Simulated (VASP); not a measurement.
# Mg3ZrN2 (P-4m2) in VASP: single point with PBE

Aim: the single point of Mg3ZrN2 with PBE.

Program: VASP 6.6.1. These are calculated values, not measurements. Logs are shortened: lines on timing, memory, paths and dates and some standing lists are left out, and cuts for length are marked.

## (1) The cell of the first run

Symmetry: P-4m2, No. 115, tetragonal system. The conventional cell has a = 3.733 Å, b = 3.733 Å, c = 6.403 Å, α = 90.00°, β = 90.00°, γ = 90.00°. Within 2.6 Å of Mg (site symmetry 2mm) lie 2 N at 1.94 Å. Mg (site symmetry -4m2) has 4 N at 2.19 Å within 2.9 Å. Within 3.8 Å of Zr (site symmetry -4m2) lie 4 N at 2.77 Å and 10 Mg at 3.05 to 3.20 Å and 4 Zr at 3.73 Å. N (site symmetry 2mm) has 4 Mg at 1.94 to 2.19 Å within 2.6 Å.

The cell was generated, and may not be a known phase.

## (2) Single point, PBE

The input, INCAR:

```
SYSTEM = Mg3ZrN2
PREC = Accurate
ENCUT = 600
EDIFF = 1E-6
ISMEAR = 0
SIGMA = 0.2
LREAL = .False.
LASPH = .True.
NELM = 120
ALGO = Normal
ISIF = 2
LWAVE = .False.
LCHARG = .False.
GGA = PE
NBANDS = 23
GGA_COMPAT = .False.
```

The input, KPOINTS:

```
regular mesh
0
Gamma
  4 4 3
  0 0 0
```

The input, POSCAR:

```
Mg3ZrN2
1.0
    3.7331310981      0.0000000000      0.0000000000
    0.0000000000      3.7331310981      0.0000000000
    0.0000000000      0.0000000000      6.4030774462
Mg Zr N
3 1 2
Direct
    0.5000000000      0.5000000000      0.2387653544
    0.5000000000      0.5000000000      0.7612346456
    0.0000000000      0.0000000000      0.5000000000
    0.0000000000      0.0000000000      0.0000000000
    0.0000000000      0.5000000000      0.6799286980
    0.5000000000      0.0000000000      0.3200713020
```

Potentials or basis: VASP PAW PBE potentials, release 64 (Mg, Zr_sv, N).

Launch:

```
$ cat potpaw_PBE.64/Mg/POTCAR potpaw_PBE.64/Zr_sv/POTCAR potpaw_PBE.64/N/POTCAR > POTCAR
$ mpirun -np 1 vasp_std > vasp.out
```

OUTCAR:

```text
SYSTEM = Mg3ZrN2
   PREC = Accurate
   ENCUT = 600
   EDIFF = 1E-6
   ISMEAR = 0
   LREAL = .False.
   LASPH = .True.
   NELM = 120
   ISIF = 2
   GGA = PE

 ion  position               nearest neighbor table
   1  0.500  0.500  0.239-   6 1.94   6 1.94   4 3.05   4 3.05   4 3.05   4 3.05   2 3.06   3 3.13
                             3 3.13   3 3.13   3 3.13   2 3.35
   2  0.500  0.500  0.761-   5 1.94   5 1.94   4 3.05   4 3.05   4 3.05   4 3.05   1 3.06   3 3.13
                             3 3.13   3 3.13   3 3.13   1 3.35
   3  0.000  0.000  0.500-   5 2.19   6 2.19   5 2.19   6 2.19   1 3.13   2 3.13   1 3.13   1 3.13
                             2 3.13   2 3.13   1 3.13   2 3.13   4 3.20   4 3.20
   4  0.000  0.000  0.000-   5 2.77   6 2.77   5 2.77   6 2.77   1 3.05   2 3.05   1 3.05   1 3.05
                             2 3.05   2 3.05   1 3.05   2 3.05   3 3.20   3 3.20
   5  0.000  0.500  0.680-   2 1.94   2 1.94   3 2.19   3 2.19   4 2.77   4 2.77
   6  0.500  0.000  0.320-   1 1.94   1 1.94   3 2.19   3 2.19   4 2.77   4 2.77

  LATTYP: Found a simple tetragonal cell.
 ALAT       =     3.7331310981
 C/A-ratio  =     1.7152029430

  Lattice vectors:

 A1 = (   3.7331310981,   0.0000000000,   0.0000000000)
 A2 = (   0.0000000000,   3.7331310981,   0.0000000000)
 A3 = (   0.0000000000,   0.0000000000,   6.4030774462)

Analysis of symmetry for initial positions (statically):
=====================================================================
 Subroutine PRICEL returns:
 Original cell was already a primitive cell.

 Routine SETGRP: Setting up the symmetry group for a
 simple tetragonal supercell.

 Subroutine GETGRP returns: Found  8 space group operations
 (whereof  8 operations were pure point group operations)
 out of a pool of 16 trial point group operations.

The static configuration has the point symmetry D_2d.

Analysis of symmetry for dynamics (positions and initial velocities):
=====================================================================
 Subroutine PRICEL returns:
 Original cell was already a primitive cell.

 Routine SETGRP: Setting up the symmetry group for a
 simple tetragonal supercell.

 Subroutine GETGRP returns: Found  8 space group operations
 (whereof  8 operations were pure point group operations)
 out of a pool of 16 trial point group operations.

The dynamic configuration has the point symmetry D_2d.

 Subroutine INISYM returns: Found  8 space group operations
 (whereof  8 operations are pure point group operations),
 and found     1 'primitive' translations

[... 95 lines left out ...]
   ISIF   =      2    stress and relaxation
   ISYM   =      2    0-nonsym 1-usesym 2-fastsym
   POTIM  = 0.5000    time-step for ionic-motion
   TEBEG  =    0.0;   TEEND  =   0.0 temperature during run
   PSTRESS=    0.0 pullay stress
   NELECT =      28.0000    total number of electrons
   NUPDOWN=      -1.0000    fix difference up-down
   EMIN   =  10.00;   EMAX   =-10.00  energy-range for DOS
   EFERMI =   0.00;   METHOD = LEGACY
   ISMEAR =     0;   SIGMA  =   0.20  broadening in eV -4-tet -1-fermi 0-gaus
   EFERMI_NEDOS =   21; number of points for ismear=-14 and -15
   IALGO  =     38    algorithm
   IMIX   =      4    mixing-type and parameters
     AMIX     =   0.40;   BMIX     =  1.00
     AMIX_MAG =   1.60;   BMIX_MAG =  1.00
  volume/ion in A,a.u.               =      14.87       100.36
  Fermi-wavevector in a.u.,A,eV,Ry     =   1.112455  2.102235 16.837972  1.237556
  Thomas-Fermi vector in A             =   2.249029
   LORBIT       =      0    0 simple, 1 ext, 2 COOP (PROOUT), +10 PAW based schemes
   GGA     = PE    functional components
   LHFCALC =     F    Hartree Fock is set to
   AEXX    =    0.0000 exact exchange contribution
   IVDW    =     0    specifies the selected vdW correction
   LEPSILON=     F    determine dielectric tensor
   LRPA    =     F    only Hartree local field effects (RPA)
 non-spin polarized calculation
 Gauss-broadening in eV      SIGMA  =   0.20
  energy-cutoff  :      600.00
  volume of cell :       89.24
 maximum number of plane-waves:      3001
 NGX is ok and might be reduce to    30

 number of electron      28.0000003 magnetization

 Free energy of the ion-electron system (eV)
  ---------------------------------------------------
  ext. energy  EPLUGINS =         0.00000000
  ---------------------------------------------------
  free energy    TOTEN  =       -31.46663320 eV

  energy without entropy =      -31.39243420  energy(sigma->0) =      -31.42953370

 E-fermi :   5.0704     XC(G=0): -10.1430

 val. band max:        4.9894282165   @ k =   0.2500   0.2500   0.3333
 cond. band min:       5.0856455422   @ k =   0.5000   0.0000   0.0000
 fundamental gap:      0.0962173257
 Fermi energy:         5.0703935010

 k-point     1 :       0.0000    0.0000    0.0000
  band No.  band energies     occupation
      1     -44.2090      2.00000
      2     -22.3038      2.00000
      3     -22.1125      2.00000
      4     -22.1125      2.00000
      5      -8.9571      2.00000
      6      -8.2122      2.00000
[... 301 lines left out ...]
     22      10.7437      0.00000
     23      10.9043      0.00000

------------------------ aborting loop because EDIFF is reached ----------------------------------------

  FORCE on cell =-STRESS in cart. coord.  units (eV):
  Direction    XX          YY          ZZ          XY          YZ          ZX
  --------------------------------------------------------------------------------------
  -------------------------------------------------------------------------------------
  Total       -0.0093918     -0.0093918      0.1795285      0.0000000      0.0000000      0.0000000
  in kB       -0.1686255     -0.1686255      3.2233596      0.0000000      0.0000000      0.0000000
  external PRESSURE =       0.9620362 kB  Pullay stress =       0.0000000 kB

 VOLUME and BASIS-vectors are now :
 -----------------------------------------------------------------------------
  energy-cutoff  :      600.00
  volume of cell :       89.24
      direct lattice vectors                 reciprocal lattice vectors
     3.733131098  0.000000000  0.000000000     0.267871654  0.000000000  0.000000000
     0.000000000  3.733131098  0.000000000     0.000000000  0.267871654  0.000000000
     0.000000000  0.000000000  6.403077446     0.000000000  0.000000000  0.156174903

 POSITION                                       TOTAL-FORCE (eV/Angst)
 -----------------------------------------------------------------------------------
      1.86657      1.86657      1.52883         0.000000      0.000000     -0.038994
      1.86657      1.86657      4.87424         0.000000     -0.000000      0.038994
      0.00000      0.00000      3.20154         0.000000      0.000000      0.000000
      0.00000      0.00000      0.00000        -0.000000      0.000000      0.000000
      0.00000      1.86657      4.35364         0.000000     -0.000000     -0.092514
      1.86657      0.00000      2.04944         0.000000      0.000000      0.092514
 -----------------------------------------------------------------------------------
    total drift:                                0.000000     -0.000000      0.000000

  FREE ENERGIE OF THE ION-ELECTRON SYSTEM (eV)
  ---------------------------------------------------
  free  energy   TOTEN  =       -31.4666331976 eV

  energy  without entropy=      -31.3924342020  energy(sigma->0) =      -31.42953370
```

stdout:

```text
POSCAR found type information on POSCAR MgZrN
 POSCAR found :  3 types and       6 ions
 scaLAPACK will be used
 LDA part: xc-table for (Slater+PW92), standard interpolation
 POSCAR, INCAR and KPOINTS ok, starting setup
 FFT: planning ... GRIDC
 FFT: planning ... GRID_SOFT
 FFT: planning ... GRID
 WAVECAR not read
 entering main loop
```

Wall time 66 s (1 thread of Intel Xeon 8481C, shared host); peak memory 0.22 GiB.

Results:

```yaml
Free_energy: -31.4666 eV
Pressure: 0.1 GPa
Largest_force: 0.093 eV/Å
Band_gap_on_the_k_mesh: zero (bands 14 and 15 overlap by 0.54 eV)
```

Forces on the atoms (eV/Å):
```
Mg   0.000  0.000 -0.039
Mg   0.000  0.000  0.039
Mg   0.000  0.000  0.000
Zr   0.000  0.000  0.000
N    0.000  0.000 -0.093
N    0.000  0.000  0.093
```

Stress tensor (GPa, compression positive):
```
-0.02  0.00  0.00
 0.00 -0.02  0.00
 0.00  0.00  0.32
```

Caveat: the k points lie up to 0.42 Å⁻¹ apart, too coarse for converged energies and pressures of a metal.

The gap in the log of VASP goes by the Fermi energy; the results here count the filled bands.